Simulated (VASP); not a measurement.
# Sc2B2O7 (C2/m) in VASP: single point with r2SCAN

Aim: the single point of Sc2B2O7 with r2SCAN.

Program: VASP 6.6.1. These are calculated values, not measurements. Logs are shortened: lines on timing, memory, paths and dates and some standing lists are left out, and cuts for length are marked.

## (1) The cell of the first run

Symmetry: C2/m, No. 12, monoclinic system. The conventional cell has a = 6.106 Å, b = 7.979 Å, c = 4.396 Å, α = 90.00°, β = 102.77°, γ = 90.00°. Within 2.1 Å of O (site symmetry 1) lie 1 B at 1.53 Å and 2 Sc at 1.96 to 2.06 Å. Within 2.0 Å of O (site symmetry 2/m) lie 2 B at 1.51 Å. Within 2.0 Å of O (site symmetry m) lie 1 B at 1.53 Å and 2 Sc at 1.97 Å. Sc (site symmetry 2) has 6 O at 1.96 to 2.06 Å within 2.6 Å. B (site symmetry m) has 4 O at 1.51 to 1.53 Å within 2.0 Å.

## (2) Single point, r2SCAN

POSCAR

```
Sc2B2O7
1.0
    3.0530750000      3.9897020000      0.0000000000
    3.0530750000     -3.9897020000      0.0000000000
    0.9717450000      0.0000000000     -4.2875360000
O Sc B
7 2 2
Direct
    0.3934000000      0.0782000000      0.7863000000
    0.9218000000      0.6066000000      0.2137000000
    0.6066000000      0.9218000000      0.2137000000
    0.0782000000      0.3934000000      0.7863000000
    0.0000000000      0.0000000000      0.5000000000
    0.3934000000      0.3934000000      0.2792000000
    0.6066000000      0.6066000000      0.7208000000
    0.3094400000      0.6905600000      0.0000000000
    0.6905600000      0.3094400000      0.0000000000
    0.2237900000      0.2237900000      0.5915600000
    0.7762100000      0.7762100000      0.4084400000
```

INCAR.step1

```
SYSTEM = Sc2B2O7
PREC = Accurate
ENCUT = 520
ISMEAR = -1
SIGMA = 0.1
LREAL = .False.
LASPH = .True.
NELM = 60
NBANDS = 46
GGA = PE
ALGO = Normal
EDIFF = 1E-4
LWAVE = .True.
LCHARG = .False.
```

INCAR.step2

```
SYSTEM = Sc2B2O7
PREC = Accurate
ENCUT = 520
EDIFF = 1E-7
ISMEAR = -1
SIGMA = 0.1
LREAL = .False.
LASPH = .True.
NELM = 60
ALGO = Normal
ISIF = 2
LWAVE = .False.
LCHARG = .False.
METAGGA = R2SCAN
LMIXTAU = .True.
NBANDS = 46
ISTART = 1
```

KPOINTS

```
Automatic mesh
0
Gamma
  5 5 6
  0 0 0
```

Potentials or basis: VASP PAW PBE potentials, release 64 (O, Sc_sv, B).

Command:

```
$ cat potpaw_PBE.64/O/POTCAR potpaw_PBE.64/Sc_sv/POTCAR potpaw_PBE.64/B/POTCAR > POTCAR
$ cp INCAR.step1 INCAR
$ mpirun -np 1 vasp_std > vasp.out
$ cp INCAR.step2 INCAR
$ mpirun -np 1 vasp_std > vasp.out
```

OUTCAR:

```text
SYSTEM = Sc2B2O7
   PREC = Accurate
   ENCUT = 520
   EDIFF = 1E-7
   ISMEAR = -1
   LREAL = .False.
   LASPH = .True.
   NELM = 60
   ISIF = 2
   METAGGA = R2SCAN
   ISTART = 1

 ion  position               nearest neighbor table
   1  0.393  0.078  0.786-  10 1.53   8 1.96   9 2.06
   2  0.922  0.607  0.214-  11 1.53   8 1.96   9 2.06
   3  0.607  0.922  0.214-  11 1.53   9 1.96   8 2.06
   4  0.078  0.393  0.786-  10 1.53   9 1.96   8 2.06
   5  0.000  0.000  0.500-  10 1.51  11 1.51
   6  0.393  0.393  0.279-  10 1.53   9 1.97   8 1.97
   7  0.607  0.607  0.721-  11 1.53   9 1.97   8 1.97
   8  0.309  0.691  0.000-   1 1.96   2 1.96   6 1.97   7 1.97   3 2.06   4 2.06   9 3.04   9 3.20
                             9 3.20
   9  0.691  0.309  0.000-   3 1.96   4 1.96   6 1.97   7 1.97   1 2.06   2 2.06   8 3.04   8 3.20
                             8 3.20
  10  0.224  0.224  0.592-   5 1.51   6 1.53   1 1.53   4 1.53
  11  0.776  0.776  0.408-   5 1.51   7 1.53   2 1.53   3 1.53

  LATTYP: Found a base centered monoclinic cell.
 ALAT       =     6.1061500000
 B/A-ratio  =     1.3067815235
 C/A-ratio  =     0.7199753050
 COS(beta)  =    -0.2210381543

  Lattice vectors:

 A1 = (  -3.0530750000,  -3.9897020000,   0.0000000000)
 A2 = (  -3.0530750000,   3.9897020000,   0.0000000000)
 A3 = (   0.9717450000,   0.0000000000,  -4.2875360000)

Analysis of symmetry for initial positions (statically):
=====================================================================
 Subroutine PRICEL returns:
 Original cell was already a primitive cell.

 Routine SETGRP: Setting up the symmetry group for a
 base centered monoclinic supercell.

 Subroutine GETGRP returns: Found  4 space group operations
 (whereof  4 operations were pure point group operations)
 out of a pool of  4 trial point group operations.

The static configuration has the point symmetry C_2h.

Analysis of symmetry for dynamics (positions and initial velocities):
=====================================================================
 Subroutine PRICEL returns:
 Original cell was already a primitive cell.

 Routine SETGRP: Setting up the symmetry group for a
 base centered monoclinic supercell.

 Subroutine GETGRP returns: Found  4 space group operations
 (whereof  4 operations were pure point group operations)
 out of a pool of  4 trial point group operations.

The dynamic configuration has the point symmetry C_2h.

 Subroutine INISYM returns: Found  4 space group operations
 (whereof  4 operations are pure point group operations),
 and found     1 'primitive' translations

----------------------------------------------------------------------------------------

                                     Primitive cell

  volume of cell :     104.4517

  direct lattice vectors                    reciprocal lattice vectors
     3.053075000  3.989702000  0.000000000     0.163769315  0.125322643  0.037117359
     3.053075000 -3.989702000  0.000000000     0.163769315 -0.125322643  0.037117359
     0.971745000  0.000000000 -4.287536000     0.000000000  0.000000000 -0.233234193

  length of vectors
     5.023842056  5.023842056  4.396277209     0.209532460  0.209532460  0.233234193

  position of ions in fractional coordinates (direct lattice)
     0.393400000  0.078200000  0.786300000
     0.921800000  0.606600000  0.213700000
     0.606600000  0.921800000  0.213700000
     0.078200000  0.393400000  0.786300000
     0.000000000  0.000000000  0.500000000
     0.393400000  0.393400000  0.279200000
     0.606600000  0.606600000  0.720800000
     0.309440000  0.690560000  0.000000000
     0.690560000  0.309440000  0.000000000
     0.223790000  0.223790000  0.591560000
     0.776210000  0.776210000  0.408440000

  ion indices of the primitive-cell ions
   primitive index   ion index
                 1           1
                 2           2
                 3           3
                 4           4
                 5           5
                 6           6
                 7           7
                 8           8
                 9           9
                10          10
                11          11

----------------------------------------------------------------------------------------

 KPOINTS: Automatic mesh

Automatic generation of k-mesh.
 Grid dimensions read from file:
 generate k-points for:    5    5    6

 Generating k-lattice:

  Cartesian coordinates                     Fractional coordinates (reciprocal lattice)
     0.032753863  0.025064529  0.007423472     0.200000000  0.000000000  0.000000000
     0.032753863 -0.025064529  0.007423472     0.000000000  0.200000000  0.000000000
     0.000000000  0.000000000 -0.038872366     0.000000000  0.000000000  0.166666667

  Length of vectors
     0.041906492  0.041906492  0.038872366

  Shift w.r.t. Gamma in fractional coordinates (k-lattice)
     0.000000000  0.000000000  0.000000000

 Subroutine IBZKPT returns following result:
 ===========================================

 Found     48 irreducible k-points:

 Following reciprocal coordinates:
            Coordinates               Weight
  0.000000  0.000000  0.000000      1.000000
  0.200000 -0.000000  0.000000      4.000000
  0.400000 -0.000000 -0.000000      4.000000
  0.200000  0.200000  0.000000      2.000000
  0.400000  0.200000  0.000000      4.000000
 -0.400000  0.200000  0.000000      4.000000
[... 16 lines left out ...]
 -0.200000 -0.400000  0.166667      4.000000
 -0.200000 -0.200000  0.166667      2.000000
 [... further k-points ...]
   k-points           NKPTS =     48   k-points in BZ     NKDIM =     48   number of bands    NBANDS=     46
   number of dos      NEDOS =    301   number of ions     NIONS =     11
   total plane-waves  NPLWV =  57600
   dimension x,y,z NGX =    40 NGY =   40 NGZ =   36
   dimension x,y,z NGXF=    80 NGYF=   80 NGZF=   72
   ions per type =               7   2   2
   NGX,Y,Z   is equivalent  to a cutoff of  13.24, 13.24, 13.61 a.u.
   NGXF,Y,Z  is equivalent  to a cutoff of  26.47, 26.47, 27.23 a.u.
 SYSTEM =  Sc2B2O7
   PREC   = accura    normal or accurate (medium, high low for compatibility)
   ISTART =      1    job   : 0-new  1-cont  2-samecut
   ICHARG =      0    charge: 1-file 2-atom 10-const
   ISPIN  =      1    spin polarized calculation?
   LNONCOLLINEAR =      F non collinear calculations
   LSORBIT =      F    spin-orbit coupling
   LASPH  =      T    aspherical Exc in radial PAW
   ENCUT  =  520.0 eV  38.22 Ry    6.18 a.u.   9.34  9.34  8.17*2*pi/ulx,y,z
   NELM   =     60;   NELMIN=  2; NELMDL=  0     # of ELM steps
   EDIFF  = 0.1E-06   stopping-criterion for ELM
   LREAL  =      F    real-space projection
   EDIFFG = 0.1E-05   stopping-criterion for IOM
   NSW    =      0    number of steps for IOM
   IBRION =     -1    ionic relax: 0-MD 1-quasi-New 2-CG
   NFREE  =      0    steps in history (QN), initial steepest desc. (CG)
   ISIF   =      2    stress and relaxation
   ISYM   =      2    0-nonsym 1-usesym 2-fastsym
   POTIM  = 0.5000    time-step for ionic-motion
   TEBEG  =    0.0;   TEEND  =   0.0 temperature during run
   PSTRESS=    0.0 pullay stress
   NELECT =      70.0000    total number of electrons
   NUPDOWN=      -1.0000    fix difference up-down
   EMIN   =  10.00;   EMAX   =-10.00  energy-range for DOS
   EFERMI =   0.00;   METHOD = LEGACY
   ISMEAR =    -1;   SIGMA  =   0.10  broadening in eV -4-tet -1-fermi 0-gaus
   EFERMI_NEDOS =   21; number of points for ismear=-14 and -15
   IALGO  =     38    algorithm
   IMIX   =      4    mixing-type and parameters
     AMIX     =   0.40;   BMIX     =  1.00
     AMIX_MAG =   1.60;   BMIX_MAG =  1.00
  volume/ion in A,a.u.               =       9.50        64.08
  Fermi-wavevector in a.u.,A,eV,Ry     =   1.432635  2.707288 27.925190  2.052444
  Thomas-Fermi vector in A             =   2.552241
   LORBIT       =      0    0 simple, 1 ext, 2 COOP (PROOUT), +10 PAW based schemes
   METAGGA = R2SCAN    functional components
   LHFCALC =     F    Hartree Fock is set to
   AEXX    =    0.0000 exact exchange contribution
   IVDW    =     0    specifies the selected vdW correction
   LEPSILON=     F    determine dielectric tensor
   LRPA    =     F    only Hartree local field effects (RPA)
 non-spin polarized calculation
  energy-cutoff  :      520.00
  volume of cell :      104.45
 maximum number of plane-waves:      2827
 NGX is ok and might be reduce to    40

 number of electron      69.9999996 magnetization

 Free energy of the ion-electron system (eV)
  ---------------------------------------------------
  ext. energy  EPLUGINS =         0.00000000
  ---------------------------------------------------
  free energy    TOTEN  =      -106.89919841 eV

  energy without entropy =     -106.62881318  energy(sigma->0) =     -106.76400580

 E-fermi :   1.8319     XC(G=0): -11.7485

 val. band max:        1.8310636706   @ k =   0.2000   0.2000   0.1667
 cond. band min:       1.8359803071   @ k =   0.4000   0.2000   0.1667
 fundamental gap:      0.0049166365
 Fermi energy:         1.8319463441

 k-point     1 :       0.0000    0.0000    0.0000
  band No.  band energies     occupation
      1     -46.1248      2.00000
      2     -46.0444      2.00000
      3     -24.4318      2.00000
      4     -24.4126      2.00000
      5     -24.1953      2.00000
      6     -23.9452      2.00000
[... 38 lines left out ...]
     45      10.9983      0.00000
     46      11.0577      0.00000

 k-point     2 :       0.2000   -0.0000    0.0000
  band No.  band energies     occupation
      1     -46.1189      2.00000
      2     -46.0504      2.00000
      3     -24.4544      2.00000
      4     -24.3695      2.00000
      5     -24.1760      2.00000
      6     -23.9511      2.00000
[... 1070 lines left out ...]
 k-point    24 :      -0.2000   -0.2000    0.1667
  band No.  band energies     occupation
      1     -46.1097      2.00000
      2     -46.0594      2.00000
      3     -24.4904      2.00000
      4     -24.2337      2.00000
      5     -24.1983      2.00000
      6     -23.9561      2.00000
[... 38 lines left out ...]
     45      11.6054      0.00000
     46      12.0681      0.00000

 [... further k-points ...]

------------------------ aborting loop because EDIFF is reached ----------------------------------------

  FORCE on cell =-STRESS in cart. coord.  units (eV):
  Direction    XX          YY          ZZ          XY          YZ          ZX
  --------------------------------------------------------------------------------------
  -------------------------------------------------------------------------------------
  Total        9.3321120     10.4623365      4.9574351      0.0000000      0.0000000      0.7156216
  in kB      143.1445504    160.4809775     76.0417175      0.0000000      0.0000000     10.9768646
  external PRESSURE =     126.5557485 kB  Pullay stress =       0.0000000 kB

 VOLUME and BASIS-vectors are now :
 -----------------------------------------------------------------------------
  energy-cutoff  :      520.00
  volume of cell :      104.45
      direct lattice vectors                 reciprocal lattice vectors
     3.053075000  3.989702000  0.000000000     0.163769315  0.125322643  0.037117359
     3.053075000 -3.989702000  0.000000000     0.163769315 -0.125322643  0.037117359
     0.971745000  0.000000000 -4.287536000     0.000000000  0.000000000 -0.233234193

 POSITION                                       TOTAL-FORCE (eV/Angst)
 -----------------------------------------------------------------------------------
      2.20391      1.25755     -3.37129        -0.100461     -3.320735      2.656163
      4.87398      1.25755     -0.91625         0.100461     -3.320735     -2.656163
      4.87398     -1.25755     -0.91625         0.100461      3.320735     -2.656163
      2.20391     -1.25755     -3.37129        -0.100461      3.320735      2.656163
      0.48587      0.00000     -2.14377         0.000000      0.000000      0.000000
      2.67347      0.00000     -1.19708        -2.346203      0.000000     -4.306599
      4.40442      0.00000     -3.09046         2.346203      0.000000      4.306599
      3.05308     -1.52056      0.00000         0.000000     -1.565711      0.000000
      3.05308      1.52056      0.00000         0.000000      1.565711      0.000000
      1.94134      0.00000     -2.53633        -0.410178      0.000000     -0.320623
      5.13655      0.00000     -1.75120         0.410178      0.000000      0.320623
 -----------------------------------------------------------------------------------
    total drift:                                0.000000      0.000000     -0.000000

  FREE ENERGIE OF THE ION-ELECTRON SYSTEM (eV)
  ---------------------------------------------------
  free  energy   TOTEN  =      -106.8991984088 eV

  energy  without entropy=     -106.6288131833  energy(sigma->0) =     -106.76400580
```

Wall time 12 min (1 thread of AMD EPYC 9R45 (Zen 5), shared host); peak memory 0.33 GiB.

Results:

```
Free energy            : -106.8992 eV
Pressure               : 12.7 GPa
Largest force          : 4.904 eV/Å
Band gap on the k mesh : zero (bands 35 and 36 overlap by 0.22 eV)
```

Forces on the atoms (eV/Å):
```
O   -0.100 -3.321  2.656
O    0.100 -3.321 -2.656
O    0.100  3.321 -2.656
O   -0.100  3.321  2.656
O    0.000  0.000  0.000
O   -2.346  0.000 -4.307
O    2.346  0.000  4.307
Sc   0.000 -1.566  0.000
Sc   0.000  1.566  0.000
B   -0.410  0.000 -0.321
B    0.410  0.000  0.321
```

Stress tensor (GPa, compression positive):
```
14.31  0.00  1.10
 0.00 16.05  0.00
 1.10  0.00  7.60
```

Caveat: the stress differs along the axes, from 8 to 16 GPa; the PAW data sets were made with another functional, which shifts forces and pressure a little.
